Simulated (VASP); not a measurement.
# B3Pd (P4_2/mcm) in VASP: single point with PBE

Aim: the single point of B3Pd with PBE.

Program: VASP 6.6.1. These are calculated values, not measurements. Logs are shortened: lines on timing, memory, paths and dates and some standing lists are left out, and cuts for length are marked.

## (1) The cell of the first run

Symmetry: P4_2/mcm, No. 132, tetragonal system. Conventional cell: a = 3.322 Å, b = 3.322 Å, c = 8.513 Å, α = 90.00°, β = 90.00°, γ = 90.00°. B (site symmetry m2m) has 2 B at 1.56 to 1.59 Å within 2.1 Å. B (site symmetry mmm) has 2 B at 1.56 Å and 2 Pd at 2.13 Å within 2.2 Å. Within 2.8 Å of Pd (site symmetry -42m) lie 6 B at 2.13 to 2.64 Å.

The cell was generated, and may not be a known phase.

## (2) Single point, PBE

INCAR

```
PREC     = Accurate       # precision mode
ENCUT    = 500            # plane-wave cutoff, eV
EDIFF    = 1E-6           # SCF threshold, eV
ISMEAR   = 0              # smearing method
SIGMA    = 0.2            # smearing width, eV
LREAL    = F              # projectors in reciprocal space
LASPH    = T              # aspherical terms in the spheres
NELM     = 120            # most SCF steps
ALGO     = Normal         # electronic algorithm
ISIF     = 2              # what is computed and relaxed
LWAVE    = F              # write WAVECAR
LCHARG   = F              # write CHGCAR
GGA      = PE             # functional
NBANDS   = 29             # bands
GGA_COMPAT= F
```

KPOINTS

```
Automatic mesh
0
Gamma
  5 5 3
```

POSCAR

```
B3Pd
1.0
    3.3220246190      0.0000000000      0.0000000000
    0.0000000000      3.3220246190      0.0000000000
    0.0000000000      0.0000000000      8.5128749876
B Pd
6 2
Direct
    0.6687967485      0.6687967485      0.0000000000
    0.3312032515      0.3312032515      0.0000000000
    0.3312032515      0.6687967485      0.5000000000
    0.6687967485      0.3312032515      0.5000000000
    0.0000000000      0.0000000000      0.0000000000
    0.0000000000      0.0000000000      0.5000000000
    0.0000000000      0.0000000000      0.2500000000
    0.0000000000      0.0000000000      0.7500000000
```

Potentials or basis: VASP PAW PBE potentials, release 64 (B, Pd).

The run is started by

```sh
$ cat potpaw_PBE.64/B/POTCAR potpaw_PBE.64/Pd/POTCAR > POTCAR
$ mpirun -np 1 vasp_std > vasp.out
```

OUTCAR:

```text
PREC = Accurate
   ENCUT = 500
   EDIFF = 1E-6
   ISMEAR = 0
   LREAL = F
   LASPH = T
   NELM = 120
   ISIF = 2
   GGA = PE

 ion  position               nearest neighbor table
   1  0.669  0.669  0.000-   5 1.56   2 1.59   7 2.64   8 2.64
   2  0.331  0.331  0.000-   5 1.56   1 1.59   7 2.64   8 2.64
   3  0.331  0.669  0.500-   6 1.56   4 1.59   7 2.64   8 2.64
   4  0.669  0.331  0.500-   6 1.56   3 1.59   7 2.64   8 2.64
   5  0.000  0.000  0.000-   1 1.56   2 1.56   7 2.13   8 2.13
   6  0.000  0.000  0.500-   3 1.56   4 1.56   7 2.13   8 2.13
   7  0.000  0.000  0.250-   5 2.13   6 2.13   3 2.64   4 2.64   1 2.64   2 2.64
   8  0.000  0.000  0.750-   5 2.13   6 2.13   3 2.64   4 2.64   1 2.64   2 2.64

  LATTYP: Found a simple tetragonal cell.
 ALAT       =     3.3220246190
 C/A-ratio  =     2.5625562613

  Lattice vectors:

 A1 = (   3.3220246190,   0.0000000000,   0.0000000000)
 A2 = (   0.0000000000,   3.3220246190,   0.0000000000)
 A3 = (   0.0000000000,   0.0000000000,   8.5128749876)

Analysis of symmetry for initial positions (statically):
=====================================================================
 Subroutine PRICEL returns:
 Original cell was already a primitive cell.

 Routine SETGRP: Setting up the symmetry group for a
 simple tetragonal supercell.

 Subroutine GETGRP returns: Found 16 space group operations
 (whereof  8 operations were pure point group operations)
 out of a pool of 16 trial point group operations.

The static configuration has the point symmetry D_2h.
 The point group associated with its full space group is D_4h.

Analysis of symmetry for dynamics (positions and initial velocities):
=====================================================================
 Subroutine PRICEL returns:
 Original cell was already a primitive cell.

 Routine SETGRP: Setting up the symmetry group for a
 simple tetragonal supercell.

 Subroutine GETGRP returns: Found 16 space group operations
 (whereof  8 operations were pure point group operations)
 out of a pool of 16 trial point group operations.

The dynamic configuration has the point symmetry D_2h.
 The point group associated with its full space group is D_4h.

 Subroutine INISYM returns: Found 16 space group operations
 (whereof  8 operations are pure point group operations),
 and found     1 'primitive' translations

----------------------------------------------------------------------------------------

                                     Primitive cell

  volume of cell :      93.9468

  direct lattice vectors                    reciprocal lattice vectors
     3.322024619  0.000000000  0.000000000     0.301021249  0.000000000  0.000000000
     0.000000000  3.322024619  0.000000000     0.000000000  0.301021249  0.000000000
     0.000000000  0.000000000  8.512874988     0.000000000  0.000000000  0.117469128

  length of vectors
     3.322024619  3.322024619  8.512874988     0.301021249  0.301021249  0.117469128

  position of ions in fractional coordinates (direct lattice)
     0.668796749  0.668796749  0.000000000
     0.331203251  0.331203251  0.000000000
     0.331203251  0.668796749  0.500000000
     0.668796749  0.331203251  0.500000000
     0.000000000  0.000000000  0.000000000
     0.000000000  0.000000000  0.500000000
     0.000000000  0.000000000  0.250000000
     0.000000000  0.000000000  0.750000000

  ion indices of the primitive-cell ions
   primitive index   ion index
                 1           1
                 2           2
                 3           3
                 4           4
                 5           5
                 6           6
                 7           7
                 8           8

----------------------------------------------------------------------------------------

 KPOINTS: Automatic mesh

Automatic generation of k-mesh.
 Grid dimensions read from file:
 generate k-points for:    5    5    3

 Generating k-lattice:

  Cartesian coordinates                     Fractional coordinates (reciprocal lattice)
     0.060204250  0.000000000  0.000000000     0.200000000  0.000000000  0.000000000
     0.000000000  0.060204250  0.000000000     0.000000000  0.200000000  0.000000000
     0.000000000  0.000000000  0.039156376     0.000000000  0.000000000  0.333333333

  Length of vectors
     0.060204250  0.060204250  0.039156376

  Shift w.r.t. Gamma in fractional coordinates (k-lattice)
     0.000000000  0.000000000  0.000000000

 Subroutine IBZKPT returns following result:
 ===========================================

 Found     12 irreducible k-points:

 Following reciprocal coordinates:
            Coordinates               Weight
  0.000000  0.000000  0.000000      1.000000
  0.200000  0.000000  0.000000      4.000000
  0.400000  0.000000  0.000000      4.000000
  0.200000  0.200000  0.000000      4.000000
  0.400000  0.200000  0.000000      8.000000
  0.400000  0.400000  0.000000      4.000000
  0.000000  0.000000  0.333333      2.000000
  0.200000  0.000000  0.333333      8.000000
  0.400000  0.000000  0.333333      8.000000
  0.200000  0.200000  0.333333      8.000000
  0.400000  0.200000  0.333333     16.000000
  0.400000  0.400000  0.333333      8.000000
   k-points           NKPTS =     12   k-points in BZ     NKDIM =     12   number of bands    NBANDS=     29
   number of dos      NEDOS =    301   number of ions     NIONS =      8
   total plane-waves  NPLWV =  36864
   dimension x,y,z NGX =    24 NGY =   24 NGZ =   64
   dimension x,y,z NGXF=    48 NGYF=   48 NGZF=  128
   ions per type =               6   2
   NGX,Y,Z   is equivalent  to a cutoff of  12.01, 12.01, 12.50 a.u.
   NGXF,Y,Z  is equivalent  to a cutoff of  24.02, 24.02, 25.00 a.u.
 SYSTEM =  unknown system
   PREC   = accura    normal or accurate (medium, high low for compatibility)
   ISTART =      0    job   : 0-new  1-cont  2-samecut
   ICHARG =      2    charge: 1-file 2-atom 10-const
   ISPIN  =      1    spin polarized calculation?
   LNONCOLLINEAR =      F non collinear calculations
   LSORBIT =      F    spin-orbit coupling
   LASPH  =      T    aspherical Exc in radial PAW
   ENCUT  =  500.0 eV  36.75 Ry    6.06 a.u.   6.06  6.06 15.52*2*pi/ulx,y,z
   NELM   =    120;   NELMIN=  2; NELMDL= -5     # of ELM steps
   EDIFF  = 0.1E-05   stopping-criterion for ELM
   LREAL  =      F    real-space projection
[... 7 lines left out ...]
   TEBEG  =    0.0;   TEEND  =   0.0 temperature during run
   PSTRESS=    0.0 pullay stress
   NELECT =      38.0000    total number of electrons
   NUPDOWN=      -1.0000    fix difference up-down
   EMIN   =  10.00;   EMAX   =-10.00  energy-range for DOS
   EFERMI =   0.00;   METHOD = LEGACY
   ISMEAR =     0;   SIGMA  =   0.20  broadening in eV -4-tet -1-fermi 0-gaus
   EFERMI_NEDOS =   21; number of points for ismear=-14 and -15
   IALGO  =     38    algorithm
   IMIX   =      4    mixing-type and parameters
     AMIX     =   0.40;   BMIX     =  1.00
     AMIX_MAG =   1.60;   BMIX_MAG =  1.00
  volume/ion in A,a.u.               =      11.74        79.25
  Fermi-wavevector in a.u.,A,eV,Ry     =   1.210715  2.287920 19.943850  1.465832
  Thomas-Fermi vector in A             =   2.346253
   LORBIT       =      0    0 simple, 1 ext, 2 COOP (PROOUT), +10 PAW based schemes
   GGA     = PE    functional components
   LHFCALC =     F    Hartree Fock is set to
   AEXX    =    0.0000 exact exchange contribution
   IVDW    =     0    specifies the selected vdW correction
   LEPSILON=     F    determine dielectric tensor
   LRPA    =     F    only Hartree local field effects (RPA)
 non-spin polarized calculation
 Gauss-broadening in eV      SIGMA  =   0.20
  energy-cutoff  :      500.00
  volume of cell :       93.95
 maximum number of plane-waves:      2408
   NGX = 13   NGY = 13   NGZ = 31

 number of electron      38.0000011 magnetization

 Free energy of the ion-electron system (eV)
  ---------------------------------------------------
  ext. energy  EPLUGINS =         0.00000000
  ---------------------------------------------------
  free energy    TOTEN  =       -45.54988368 eV

  energy without entropy =      -45.49028728  energy(sigma->0) =      -45.52008548

 E-fermi :   5.1364     XC(G=0): -10.9256

 val. band max:        5.1079995698   @ k =   0.4000   0.2000   0.3333
 cond. band min:       5.4350844043   @ k =   0.2000   0.0000   0.3333
 fundamental gap:      0.3270848345
 Fermi energy:         5.1364134370

 k-point     1 :       0.0000    0.0000    0.0000
  band No.  band energies     occupation
      1      -7.2876      2.00000
      2      -6.7037      2.00000
      3      -1.3972      2.00000
      4      -0.2225      2.00000
      5       0.0374      2.00000
      6       0.0374      2.00000
[... 21 lines left out ...]
     28      10.5800      0.00000
     29      10.6979      0.00000

 k-point     2 :       0.2000    0.0000    0.0000
  band No.  band energies     occupation
      1      -6.8817      2.00000
      2      -6.3252      2.00000
      3      -1.4498      2.00000
      4      -1.2189      2.00000
      5      -0.9988      2.00000
      6       0.2916      2.00000
[... 21 lines left out ...]
     28      12.1039      0.00000
     29      12.1415      0.00000

 k-point     3 :       0.4000    0.0000    0.0000
  band No.  band energies     occupation
      1      -5.7274      2.00000
      2      -5.2010      2.00000
      3      -3.6133      2.00000
      4      -3.3966      2.00000
      5      -0.2082      2.00000
      6       0.4705      2.00000
[... 21 lines left out ...]
     28      11.9740      0.00000
     29      12.7395      0.00000

 k-point     4 :       0.2000    0.2000    0.0000
  band No.  band energies     occupation
      1      -6.4857      2.00000
      2      -5.9452      2.00000
      3      -1.4963      2.00000
      4      -1.3390      2.00000
      5      -0.9412      2.00000
      6      -0.6568      2.00000
[... 21 lines left out ...]
     28      11.6224      0.00000
     29      12.7774      0.00000

 k-point     5 :       0.4000    0.2000    0.0000
  band No.  band energies     occupation
      1      -5.3656      2.00000
      2      -4.8185      2.00000
      3      -3.3684      2.00000
      4      -2.9724      2.00000
      5      -0.6371      2.00000
      6      -0.0293      2.00000
[... 21 lines left out ...]
     28      12.0385      0.00000
     29      12.4502      0.00000
[... 126 lines left out ...]
     28      11.7633      0.00000
     29      12.1997      0.00000

 k-point    10 :       0.2000    0.2000    0.3333
  band No.  band energies     occupation
      1      -6.3723      2.00000
      2      -6.0913      2.00000
      3      -1.4610      2.00000
      4      -1.3291      2.00000
      5      -1.1964      2.00000
      6       0.0380      2.00000
[... 21 lines left out ...]
     28      11.5114      0.00000
     29      11.7224      0.00000

 k-point    11 :       0.4000    0.2000    0.3333
  band No.  band energies     occupation
      1      -5.2625      2.00000
      2      -4.9374      2.00000
      3      -3.3715      2.00000
      4      -3.0371      2.00000
      5      -0.7060      2.00000
      6       0.1045      2.00000
[... 21 lines left out ...]
     28      11.9631      0.00000
     29      12.4117      0.00000

 k-point    12 :       0.4000    0.4000    0.3333
  band No.  band energies     occupation
      1      -4.2714      2.00000
      2      -3.8094      2.00000
      3      -2.6442      2.00000
      4      -2.4870      2.00000
      5      -2.2578      2.00000
      6      -1.0795      2.00000
[... 21 lines left out ...]
     28      13.3296      0.00000
     29      13.4880      0.00000

------------------------ aborting loop because EDIFF is reached ----------------------------------------

  FORCE on cell =-STRESS in cart. coord.  units (eV):
  Direction    XX          YY          ZZ          XY          YZ          ZX
  --------------------------------------------------------------------------------------
  -------------------------------------------------------------------------------------
  Total       -0.0507620     -0.0507620     -0.0797831      0.0000000      0.0000000      0.0000000
  in kB       -0.8657001     -0.8657001     -1.3606286      0.0000000      0.0000000      0.0000000
  external PRESSURE =      -1.0306763 kB  Pullay stress =       0.0000000 kB

 VOLUME and BASIS-vectors are now :
 -----------------------------------------------------------------------------
  energy-cutoff  :      500.00
  volume of cell :       93.95
      direct lattice vectors                 reciprocal lattice vectors
     3.322024619  0.000000000  0.000000000     0.301021249  0.000000000  0.000000000
     0.000000000  3.322024619  0.000000000     0.000000000  0.301021249  0.000000000
     0.000000000  0.000000000  8.512874988     0.000000000  0.000000000  0.117469128

 POSITION                                       TOTAL-FORCE (eV/Angst)
 -----------------------------------------------------------------------------------
      2.22176      2.22176      0.00000        -0.066870     -0.066870      0.000000
      1.10027      1.10027      0.00000         0.066870      0.066870     -0.000000
      1.10027      2.22176      4.25644         0.066870     -0.066870      0.000000
      2.22176      1.10027      4.25644        -0.066870      0.066870     -0.000000
      0.00000      0.00000      0.00000         0.000000     -0.000000      0.000000
      0.00000      0.00000      4.25644         0.000000     -0.000000      0.000000
      0.00000      0.00000      2.12822         0.000000     -0.000000     -0.000000
      0.00000      0.00000      6.38466         0.000000     -0.000000      0.000000
 -----------------------------------------------------------------------------------
    total drift:                               -0.000000      0.000000      0.000000

  FREE ENERGIE OF THE ION-ELECTRON SYSTEM (eV)
  ---------------------------------------------------
  free  energy   TOTEN  =       -45.5498836829 eV

  energy  without entropy=      -45.4902872775  energy(sigma->0) =      -45.52008548
```

Wall time 48 s (1 thread of Intel Xeon 8259CL, shared host); peak memory 0.19 GiB.

What came out:

```
Free energy            : -45.5499 eV
Pressure               : -0.1 GPa
Largest force          : 0.095 eV/Å
Band gap on the k mesh : zero (bands 19 and 20 overlap by 0.75 eV)
```

Forces in eV/Å, atoms in the order of the input:
```
B   -0.067 -0.067  0.000
B    0.067  0.067  0.000
B    0.067 -0.067  0.000
B   -0.067  0.067  0.000
B    0.000  0.000  0.000
B    0.000  0.000  0.000
Pd   0.000  0.000  0.000
Pd   0.000  0.000  0.000
```

Levels at points of the mesh, in eV from the Fermi level:
```csv
k point,band 16,band 17,band 18,band 19,band 20,band 21,band 22,band 23
"(0.00, 0.00, 0.00)",-1.83,-1.39,-1.37,0.47,1.05,1.42,1.42,1.96
```

Caveat: the k points lie up to 0.38 Å⁻¹ apart, too coarse for converged energies and pressures of a metal.

The gap in the log of VASP goes by the Fermi energy; the results here count the filled bands.